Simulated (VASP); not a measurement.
# Si16NiH6 in VASP: single point with PBE

Aim: the single point of Si16NiH6 with PBE.

All numbers are computed with VASP 6.6.1; they aren't measurements. Logs are shortened: lines on timing, memory, paths and dates and some standing lists are left out, and cuts for length are marked.

**1. The cell of the first run**

The cell holds a slab with vacuum, 23 atoms: a = 7.679 Å, b = 7.679 Å, c = 18.869 Å, α = 90.00°, β = 90.00°, γ = 60.00°.

**2. Single point, PBE, collinear spin, ferromagnetic start**

INCAR

```
PREC     = Accurate       # precision mode
ENCUT    = 520            # plane-wave cutoff, eV
EDIFF    = 1E-6           # SCF threshold, eV
ISMEAR   = 0              # smearing method
SIGMA    = 0.05           # smearing width, eV
LREAL    = Auto         
LASPH    = T              # aspherical terms in the spheres
NELM     = 150            # most SCF steps
ALGO     = Normal         # electronic algorithm
ISIF     = 2              # what is computed and relaxed
LWAVE    = F              # write WAVECAR
LCHARG   = F              # write CHGCAR
ISPIN    = 2              # spin polarisation
MAGMOM   = 0 0 0 0 0 0 0 0 0 0 0 0 0 0 0 0 0 0 0 0 0 0 1 # initial moments
LORBIT   = 11             # projections on sites
LMAXMIX  = 4              # l up to which the mixer works
GGA      = PE             # functional
NBANDS   = 61             # bands
```

KPOINTS

```
regular mesh
0
Gamma
  2 2 1
```

POSCAR

```
Si16NiH6
1.0
    7.6791800000      0.0000000000      0.0000000000
    3.8395900000      6.6503650000      0.0000000000
    0.0000000000      0.0000000000     18.8687650000
H Si Ni
6 16 1
Direct
    0.1666666600      0.1666666600      0.0529976400
    0.6666666400      0.1666666600      0.0529976400
    0.1666666600      0.6666666300      0.0529976400
    0.6666666400      0.6666666300      0.0529976400
   -0.0012346050      0.5052065586      0.4223547615
    0.4607828691      0.5712837514      0.4202315590
    0.1666666600      0.1666666600      0.1324941000
    0.6666666400      0.1666666600      0.1324941000
    0.1666666600      0.6666666300      0.1324941000
    0.6666666400      0.6666666300      0.1324941000
   -0.1672544173      0.3327400906      0.1763688778
    0.3343212337      0.3327581461      0.1760568086
   -0.1679735358      0.8359109025      0.1771165798
    0.3344140793      0.8311905706      0.1649828626
   -0.1664555974      0.3375479864      0.3033914190
    0.3309496887      0.3349967630      0.3025464835
   -0.1761644024      0.8475191323      0.3042120931
    0.3270640058      0.8654104136      0.2834700925
    0.0170176921     -0.0016700916      0.3453943014
    0.4876290585      0.0032836936      0.3542005602
   -0.0043221423      0.5112965826      0.3427830227
    0.4867300454      0.5252602579      0.3362838218
    0.3352803876      0.8270934262      0.4003279989
```

Potentials or basis: VASP PAW PBE potentials, release 64 (H, Si, Ni).

Launch:

```
$ cat potpaw_PBE.64/H/POTCAR potpaw_PBE.64/Si/POTCAR potpaw_PBE.64/Ni/POTCAR > POTCAR
$ mpirun -np 1 vasp_std > vasp.out
```

OUTCAR:

```text
PREC = Accurate
   ENCUT = 520
   EDIFF = 1E-6
   ISMEAR = 0
   LREAL = Auto
   LASPH = T
   NELM = 150
   ISIF = 2
   ISPIN = 2
   LORBIT = 11
   GGA = PE

 ion  position               nearest neighbor table
   1  0.167  0.167  0.053-   7 1.50
   2  0.667  0.167  0.053-   8 1.50
   3  0.167  0.667  0.053-   9 1.50
   4  0.667  0.667  0.053-  10 1.50
   5  0.999  0.505  0.422-  21 1.50
   6  0.461  0.571  0.420-  22 1.61  23 1.74
   7  0.167  0.167  0.132-   1 1.50  14 2.31  12 2.37  11 2.37
   8  0.667  0.167  0.132-   2 1.50  13 2.36  12 2.36  11 2.36
   9  0.167  0.667  0.132-   3 1.50  14 2.29  12 2.37  13 2.38
  10  0.667  0.667  0.132-   4 1.50  14 2.29  11 2.37  13 2.38
  11  0.833  0.333  0.176-   8 2.36   7 2.37  10 2.37  15 2.40
  12  0.334  0.333  0.176-   8 2.36   7 2.37   9 2.37  16 2.39
  13  0.832  0.836  0.177-   8 2.36  10 2.38   9 2.38  17 2.40
  14  0.334  0.831  0.165-  18 2.25  10 2.29   9 2.29   7 2.31
  15  0.834  0.338  0.303-  21 2.35  22 2.39  19 2.39  11 2.40
  16  0.331  0.335  0.303-  21 2.36  12 2.39  22 2.39  20 2.41
  17  0.824  0.848  0.304-  21 2.35  13 2.40  19 2.42  20 2.43
  18  0.327  0.865  0.283-  23 2.22  14 2.25  19 2.38  20 2.39  22 2.47
  19  0.017  0.998  0.345-  23 2.36  18 2.38  15 2.39  17 2.42
  20  0.488  0.003  0.354-  23 2.35  18 2.39  16 2.41  17 2.43
  21  0.996  0.511  0.343-   5 1.50  17 2.35  15 2.35  16 2.36
  22  0.487  0.525  0.336-   6 1.61  23 2.34  15 2.39  16 2.39  18 2.47
  23  0.335  0.827  0.400-   6 1.74  18 2.22  22 2.34  20 2.35  19 2.36

  LATTYP: Found a hexagonal cell.
 ALAT       =     7.6791800344
 C/A-ratio  =     2.4571327818

  Lattice vectors:

 A1 = (  -3.8395900000,  -6.6503650000,   0.0000000000)
 A2 = (   7.6791800000,   0.0000000000,   0.0000000000)
 A3 = (   0.0000000000,   0.0000000000,  18.8687650000)

Analysis of symmetry for initial positions (statically):
=====================================================================
 Subroutine PRICEL returns:
 Original cell was already a primitive cell.

 Routine SETGRP: Setting up the symmetry group for a
 hexagonal supercell.

 Subroutine GETGRP returns: Found  1 space group operations
 (whereof  1 operations were pure point group operations)
 out of a pool of 24 trial point group operations.

The static configuration has the point symmetry C_1 .

Analysis of symmetry for dynamics (positions and initial velocities):
=====================================================================
 Subroutine PRICEL returns:
 Original cell was already a primitive cell.

 Routine SETGRP: Setting up the symmetry group for a
 hexagonal supercell.

 Subroutine GETGRP returns: Found  1 space group operations
 (whereof  1 operations were pure point group operations)
 out of a pool of 24 trial point group operations.

The dynamic configuration has the point symmetry C_1 .

Analysis of structural, dynamic, and magnetic symmetry:
=====================================================================
 Subroutine PRICEL returns:
 Original cell was already a primitive cell.

 Routine SETGRP: Setting up the symmetry group for a
 hexagonal supercell.

 Subroutine GETGRP returns: Found  1 space group operations
 (whereof  1 operations were pure point group operations)
 out of a pool of 24 trial point group operations.

The overall configuration has the point symmetry C_1 .

 Subroutine INISYM returns: Found  1 space group operations
 (whereof  1 operations are pure point group operations),
 and found     1 'primitive' translations

----------------------------------------------------------------------------------------

                                     Primitive cell

  volume of cell :     963.6156

  direct lattice vectors                    reciprocal lattice vectors
     7.679180000  0.000000000  0.000000000     0.130222237 -0.075183843  0.000000000
     3.839590000  6.650365000  0.000000000     0.000000000  0.150367687  0.000000000
     0.000000000  0.000000000 18.868765000     0.000000000  0.000000000  0.052997639

  length of vectors
[... 86 lines left out ...]
   number of dos      NEDOS =    301   number of ions     NIONS =     23
   total plane-waves  NPLWV = 504000
   dimension x,y,z NGX =    60 NGY =   60 NGZ =  140
   dimension x,y,z NGXF=   120 NGYF=  120 NGZF=  280
   ions per type =               6  16   1
   NGX,Y,Z   is equivalent  to a cutoff of  12.99, 12.99, 12.33 a.u.
   NGXF,Y,Z  is equivalent  to a cutoff of  25.98, 25.98, 24.67 a.u.
 SYSTEM =  unknown system
   PREC   = accura    normal or accurate (medium, high low for compatibility)
   ISTART =      0    job   : 0-new  1-cont  2-samecut
   ICHARG =      2    charge: 1-file 2-atom 10-const
   ISPIN  =      2    spin polarized calculation?
   LNONCOLLINEAR =      F non collinear calculations
   LSORBIT =      F    spin-orbit coupling
   LASPH  =      T    aspherical Exc in radial PAW
   ENCUT  =  520.0 eV  38.22 Ry    6.18 a.u.  14.28 14.28 35.08*2*pi/ulx,y,z
   NELM   =    150;   NELMIN=  2; NELMDL= -5     # of ELM steps
   EDIFF  = 0.1E-05   stopping-criterion for ELM
   LREAL  =      T    real-space projection
   EDIFFG = 0.1E-04   stopping-criterion for IOM
   NSW    =      0    number of steps for IOM
   IBRION =     -1    ionic relax: 0-MD 1-quasi-New 2-CG
   NFREE  =      0    steps in history (QN), initial steepest desc. (CG)
   ISIF   =      2    stress and relaxation
   ISYM   =      2    0-nonsym 1-usesym 2-fastsym
   POTIM  = 0.5000    time-step for ionic-motion
   TEBEG  =    0.0;   TEEND  =   0.0 temperature during run
   PSTRESS=    0.0 pullay stress
   NELECT =      80.0000    total number of electrons
   NUPDOWN=      -1.0000    fix difference up-down
   EMIN   =  10.00;   EMAX   =-10.00  energy-range for DOS
   EFERMI =   0.00;   METHOD = LEGACY
   ISMEAR =     0;   SIGMA  =   0.05  broadening in eV -4-tet -1-fermi 0-gaus
   EFERMI_NEDOS =   21; number of points for ismear=-14 and -15
   IALGO  =     38    algorithm
   IMIX   =      4    mixing-type and parameters
     AMIX     =   0.40;   BMIX     =  1.00
     AMIX_MAG =   1.60;   BMIX_MAG =  1.00
  volume/ion in A,a.u.               =      41.90       282.73
  Fermi-wavevector in a.u.,A,eV,Ry     =   0.714173  1.349592  6.939562  0.510043
  Thomas-Fermi vector in A             =   1.802004
   LORBIT       =     11    0 simple, 1 ext, 2 COOP (PROOUT), +10 PAW based schemes
   GGA     = PE    functional components
   LHFCALC =     F    Hartree Fock is set to
   AEXX    =    0.0000 exact exchange contribution
   IVDW    =     0    specifies the selected vdW correction
   LEPSILON=     F    determine dielectric tensor
   LRPA    =     F    only Hartree local field effects (RPA)
 spin polarized calculation
 Gauss-broadening in eV      SIGMA  =   0.05
  energy-cutoff  :      520.00
  volume of cell :      963.62
 maximum number of plane-waves:     25966
 NGX is ok and might be reduce to    60

 number of electron      80.0000005 magnetization       0.9999865

 Free energy of the ion-electron system (eV)
  ---------------------------------------------------
  ext. energy  EPLUGINS =         0.00000000
  ---------------------------------------------------
  free energy    TOTEN  =      -108.14267694 eV

  energy without entropy =     -108.14034598  energy(sigma->0) =     -108.14151146

 E-fermi :  -1.0495     XC(G=0):  -4.2839

 val. band max:       -1.1138040138   @ k =   0.5000   0.5000   0.0000
 cond. band min:      -0.9953053572   @ k =   0.5000  -0.0000   0.0000
 fundamental gap:      0.1184986566
 Fermi energy:        -1.0495371688

 spin component 1

 k-point     1 :       0.0000    0.0000    0.0000
  band No.  band energies     occupation
      1     -12.4419      1.00000
      2     -11.4195      1.00000
      3     -10.4993      1.00000
      4     -10.1209      1.00000
      5     -10.1140      1.00000
      6      -9.7029      1.00000
[... 209 lines left out ...]
     51       2.5640      0.00000
     52       2.7367      0.00000
 Fermi energy:        -1.0495371688

 spin component 2

 k-point     1 :       0.0000    0.0000    0.0000
  band No.  band energies     occupation
      1     -12.4173      1.00000
      2     -11.3955      1.00000
      3     -10.4791      1.00000
      4     -10.0982      1.00000
      5     -10.0861      1.00000
      6      -9.6938      1.00000
[... 209 lines left out ...]
     51       2.6179      0.00000
     52       2.7856      0.00000
 [bands above 52 left out]

------------------------ aborting loop because EDIFF is reached ----------------------------------------

  FORCE on cell =-STRESS in cart. coord.  units (eV):
  Direction    XX          YY          ZZ          XY          YZ          ZX
  --------------------------------------------------------------------------------------
  -------------------------------------------------------------------------------------
  Total       -1.2065176     -0.2740261      0.3251054     -0.1232846     -0.0510404     -0.0349676
  in kB       -2.0060439     -0.4556157      0.5405439     -0.2049819     -0.0848635     -0.0581396
  external PRESSURE =      -0.6403719 kB  Pullay stress =       0.0000000 kB

 VOLUME and BASIS-vectors are now :
 -----------------------------------------------------------------------------
  energy-cutoff  :      520.00
  volume of cell :      963.62
      direct lattice vectors                 reciprocal lattice vectors
     7.679180000  0.000000000  0.000000000     0.130222237 -0.075183843  0.000000000
     3.839590000  6.650365000  0.000000000     0.000000000  0.150367687  0.000000000
     0.000000000  0.000000000 18.868765000     0.000000000  0.000000000  0.052997639

 POSITION                                       TOTAL-FORCE (eV/Angst)
 -----------------------------------------------------------------------------------
      1.91979      1.10839      1.00000        -0.016246      0.182105     -0.080262
      5.75938      1.10839      1.00000         0.012082      0.016506     -0.026451
      3.83959      4.43358      1.00000        -0.147912     -0.067959     -0.090830
      7.67918      4.43358      1.00000         0.179573     -0.098285     -0.104286
      9.60949      3.35981      7.96931         0.001108      0.001642     -0.005909
      5.73193      3.79925      7.92925         0.004335     -0.026017     -0.012863
[... 15 lines left out ...]
      5.75447      3.49317      6.34526        -0.002578     -0.014049     -0.001151
      5.75038      5.50047      7.55369         0.002638      0.014476      0.027600
 -----------------------------------------------------------------------------------
    total drift:                               -0.002994     -0.000807     -0.002194

  FREE ENERGIE OF THE ION-ELECTRON SYSTEM (eV)
  ---------------------------------------------------
  free  energy   TOTEN  =      -108.1426769420 eV

  energy  without entropy=     -108.1403459776  energy(sigma->0) =     -108.14151146

 total charge

# of ion       s       p       d       tot
------------------------------------------
    1        0.559   0.014   0.000   0.573
    2        0.557   0.014   0.000   0.571
    3        0.559   0.014   0.000   0.572
    4        0.560   0.014   0.000   0.574
    5        0.557   0.014   0.000   0.570
    6        0.536   0.017   0.000   0.553
[... 15 lines left out ...]
   22        0.743   0.902   0.000   1.645
   23        0.442   0.403   8.492   9.337
--------------------------------------------------
tot         15.731  15.417   8.492  39.640

 magnetization (x)

# of ion       s       p       d       tot
------------------------------------------
    1        0.002   0.000   0.000   0.002
    2        0.002  -0.000   0.000   0.001
    3        0.001   0.000   0.000   0.001
    4        0.000   0.000   0.000   0.000
    5       -0.000  -0.000   0.000  -0.000
    6       -0.002   0.000   0.000  -0.002
[... 15 lines left out ...]
   22        0.000   0.008   0.000   0.008
   23        0.006   0.038   0.330   0.374
--------------------------------------------------
tot          0.038   0.204   0.330   0.571
```

Run time: 45 min. Hardware: 1 thread of Intel Xeon 8259CL, shared host; peak memory 1.5 GiB.

Results:

```
Free energy                                           : -108.1427 eV
Largest force                                         : 0.592 eV/Å
Net moment                                            : 1.00 μB per cell
Site moments                                          : H +0.00, -0.00 (each value once); Si +0.00, -0.00, +0.01, +0.02, +0.09, +0.03 (each value once); Ni +0.37 μB
Valence electrons inside the program's atomic spheres : H 0.57, 0.55 (each value once); Si 1.71, 1.70, 1.68, 1.69, 1.75, 1.66, 1.64, 1.63, 1.65 (each value once); Ni 9.34
```

Forces on the atoms (eV/Å):
```
H   -0.016  0.182 -0.080
H    0.012  0.017 -0.026
H   -0.148 -0.068 -0.091
H    0.180 -0.098 -0.104
H    0.001  0.002 -0.006
H    0.004 -0.026 -0.013
Si   0.000  0.420 -0.009
Si  -0.009 -0.002  0.370
Si  -0.547 -0.228  0.002
Si   0.530 -0.229 -0.066
Si  -0.008  0.003  0.001
Si   0.009  0.003  0.002
Si  -0.001 -0.003  0.006
Si   0.001  0.000 -0.005
Si   0.001 -0.003  0.008
Si  -0.002 -0.003  0.000
Si  -0.003  0.003  0.002
Si   0.004  0.014  0.006
Si  -0.017  0.012 -0.019
Si   0.011  0.005 -0.008
Si  -0.002  0.000  0.002
Si  -0.003 -0.014 -0.001
Ni   0.003  0.014  0.028
```

Caveat: the k points lie up to 0.47 Å⁻¹ apart; there is no dipole correction, which matters where the two faces differ.
